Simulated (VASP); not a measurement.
P, 1 atom in the cell. Symmetry: Pm-3m, No. 221, cubic system. The conventional cell has a = 2.447 Å, b = 2.447 Å, c = 2.447 Å, α = 90.00°, β = 90.00°, γ = 90.00°. Within 3.2 Å of P (site symmetry m-3m) lie 6 P at 2.45 Å. This isn't the form of P at room conditions, which is orthorhombic.

* Program: VASP 6.6.1
* Task: elastic constants
* Functional: PBE
* Potentials or basis: VASP PAW PBE potentials, release 64 (P)
* Cutoff: 600 eV
* k mesh: 24 × 24 × 24
* Occupations: fermi-dirac, width 0.15 eV
* Spin: no spin polarisation
* Dipole correction: no
* Ions in elastic constants: relaxed
* Further INCAR settings: ALGO = Normal; EDIFF = 1e-08; IBRION = 6; POTIM = 0.015; NSW = 1; ISIF = 3

Potentials or basis: VASP PAW PBE potentials, release 64 (P).

Command:

```console
$ cat potpaw_PBE.64/P/POTCAR > POTCAR
$ mpirun -np 1 vasp_std > vasp.out
```

Hardware: 1 thread of Intel(R) Xeon(R) 6975P-C (Granite Rapids), with other jobs on the host.

Q: How long does it take, and how much memory?

A: Run time: 8.6 min on 1 thread of Intel(R) Xeon(R) 6975P-C (Granite Rapids), on a shared host, peak memory 0.7 GiB. Counts: scf iterations 125, k points 455.
